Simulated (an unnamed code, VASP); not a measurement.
Al in VASP and in the unnamed code

```xyz
1
Lattice="0.0000 2.1366 1.8162 2.1366 0.0000 1.8162 2.1366 2.1366 0.0000" Properties=species:S:1:pos:R:3 pbc="T T T"
Al    0.0000    0.0000    0.0000
```

Alike in both runs: task single point; functional r2SCAN; k mesh 22 × 22 × 22; occupations gaussian, width 0.2 eV; no spin polarisation.

```csv
,VASP,unnamed code
version,VASP 6.6.1,unnamed code
potentials or method,"VASP PAW PBE potentials, release 64 (Al)","scalar-relativistic, plane waves, PAW"
plane-wave cutoff (eV),520,500
valence electrons in the cell,3,3
```

|  | VASP | unnamed code | unnamed code less VASP |
| --- | --- | --- | --- |
| gap on the k mesh at the Fermi level (eV) | none | none | - |
| pressure (GPa) | -2.6 | -2.3 | +0.31 |
| traceless stress, the component that is largest in VASP (GPa) | 5.31 | 5.32 | +0.005 |

VASP's potentials were made for PBE, not for r2SCAN. A gap of «none» marks a metal or a gap that the smearing closes. The functional is the same, so the differences come from potentials, cutoffs and numerics.

How long it took:

- unnamed code: 17 s of wall time on 1 thread of an Intel Xeon at 2.5 GHz (Skylake/Cascade Lake), started by `dft run input.yaml --threads 1 --pin off --max-ram 2560MiB --backend cpu --events-out ev --progress --plain --runs-dir out`.

Each run was timed once on a shared host, so it is rough. A run may also have computed things that aren't shown. The unnamed code was a development build.
